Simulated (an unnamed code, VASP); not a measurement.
# One calculation of MnSnF6, two programs

File INCAR:

```
SYSTEM = MnSnF6
  PREC = Accurate
  ENCUT = 520
  EDIFF = 1E-6
  ISMEAR = 0
  SIGMA = 0.05
  LREAL = .False.
  LASPH = .True.
  NELM = 150
  ALGO = Normal
  ISIF = 2
  LWAVE = .False.
  LCHARG = .False.
  ISPIN = 2
  MAGMOM = 4.97 0 0.01 0.01 0.01 0.01 0.01 0.01
  LORBIT = 11
  LMAXMIX = 4
  LDAU = .True.
  LDAUTYPE = 2
  LDAUL = 2 -1 -1
  LDAUU = 2 0 0
  LDAUJ = 0 0 0
  LDAUPRINT = 1
  NBANDS = 48
```

Contents of KPOINTS:

```
regular mesh
0
Gamma
  4 4 4
  0 0 0
```

File POSCAR:

```
MnSnF6
1.0
    2.7049981200      1.5617313900      4.7119995300
   -2.7049981200      1.5617313900      4.7119995300
    0.0000000000     -3.1234627800      4.7119995300
Mn Sn F
1 1 6
Direct
    0.5000000000      0.5000000000      0.5000000000
    0.0000000000      0.0000000000      0.0000000000
    0.4210000000      0.8090000000      0.0190000000
    0.0190000000      0.4210000000      0.8090000000
    0.8090000000      0.0190000000      0.4210000000
    0.5790000000      0.1910000000      0.9810000000
    0.9810000000      0.5790000000      0.1910000000
    0.1910000000      0.9810000000      0.5790000000
```

Input for the unnamed code:

```yaml
crystal:
  lattice:
    - [2.70499812, 1.56173139, 4.71199953]
    - [-2.70499812, 1.56173139, 4.71199953]
    - [0.0, -3.12346278, 4.71199953]
  atoms:
    - { symbol: Mn, position: [0.5, 0.5, 0.5], spin: 5.0 }
    - { symbol: Sn, position: [0.0, 0.0, 0.0] }
    - { symbol: F, position: [0.421, 0.809, 0.019] }
    - { symbol: F, position: [0.019, 0.421, 0.809] }
    - { symbol: F, position: [0.809, 0.019, 0.421] }
    - { symbol: F, position: [0.579, 0.191, 0.981] }
    - { symbol: F, position: [0.981, 0.579, 0.191] }
    - { symbol: F, position: [0.191, 0.981, 0.579] }
basis:
  ecutwfc: 420
  ecutrho_ratio: 4
kpoints:
  mp_grid: { grid: [4, 4, 4] }
hamiltonian:
  xc: lda
  hubbard:
    sites:
      - { site: 0, l: d, u_eff: 2.0, starting_ns: [{ spin: up, occupation_matrix: s0up }, { spin: down, occupation_matrix: s0down }] }
    occupation_matrices:
      s0up:
        matrix:
          - [0.97, 0.0, 0.0, 0.0, 0.0]
          - [0.0, 0.97, 0.0, 0.0, 0.0]
          - [0.0, 0.0, 0.97, 0.0, 0.0]
          - [0.0, 0.0, 0.0, 0.97, 0.0]
          - [0.0, 0.0, 0.0, 0.0, 0.97]
      s0down:
        matrix:
          - [0.02, 0.0, 0.0, 0.0, 0.0]
          - [0.0, 0.02, 0.0, 0.0, 0.0]
          - [0.0, 0.0, 0.02, 0.0, 0.0]
          - [0.0, 0.0, 0.0, 0.02, 0.0]
          - [0.0, 0.0, 0.0, 0.0, 0.02]
    ns_hold: { iters: 12 }
scf:
  occupations: { method: gaussian, width: 0.05 }
  lower_state_search: "off"
  max_iter: 150
output:
  forces: true
  stress: true
  eigenvalues: true
  populations: true
  hubbard: { sites: [{ site: 0, l: d }] }
  write_density: true
  write_potential: true
  elf: true
  volumetric_format: npy
magnetization:
  spin_polarized: true
```

Alike in both runs: task single point; functional LDA; k mesh 4 × 4 × 4; occupations gaussian, width 0.05 eV; collinear spin; Hubbard terms Mn d U = 2.0 eV.

|  | VASP | unnamed code |
| --- | --- | --- |
| version | VASP 6.6.1 | unnamed code |
| potentials or method | VASP PAW LDA potentials, release 64 (Mn_pv, Sn_d, F), cutoff 520 eV | scalar-relativistic, plane waves, PAW |
| valence electrons in the cell | 69 | 71 |

VASP gave:

| Item | Value |
| --- | --- |
| gap on the k mesh at the Fermi level (eV) | 2.82 |
| least direct gap on the mesh (eV) | 2.88 |
| pressure (GPa) | -14.9 |
| traceless stress, the component that is largest in VASP (GPa) | 3.77 |
| rms of the force components (eV/Å) | 0.688 |
| net moment per atom (μB) | 0.62 |
| size of the moment on the site where the two differ most (μB) | 4.66 |

Question: Which values does the unnamed code return?

Answer: gap on the k mesh at the Fermi level (eV): 2.87; least direct gap on the mesh (eV): 2.94; pressure (GPa): -15.1; traceless stress, the component that is largest in VASP (GPa): 3.75; rms of the force components (eV/Å): 0.716; net moment per atom (μB): 0.62; size of the moment on the site where the two differ most (μB): 4.52.

LDA's correlation is that of Perdew and Zunger in VASP and of Perdew and Wang (1992) in the unnamed code. Site moments also hang on the region over which each program counts them. The programs project onto different local orbitals, so the same U acts differently, and such runs can settle in different states. Atom by atom the forces differ by 0.058 eV/Å (rms over components). VASP's potentials hold 69 valence electrons a cell and the unnamed code's 71, so a difference there can come from the potentials and not from the codes.

Run times:

- unnamed code: 4.2 s of wall time on 4 threads of an Intel Xeon 6975P-C (Granite Rapids), started by `dft run input.yaml --threads 4 --pin off --max-ram 6144MiB --backend cpu --events-out ev --progress --plain --runs-dir out`.

Each time is that of a single run on a shared host, so it is rough. A time includes anything else that the run computed. The unnamed code was a development build.
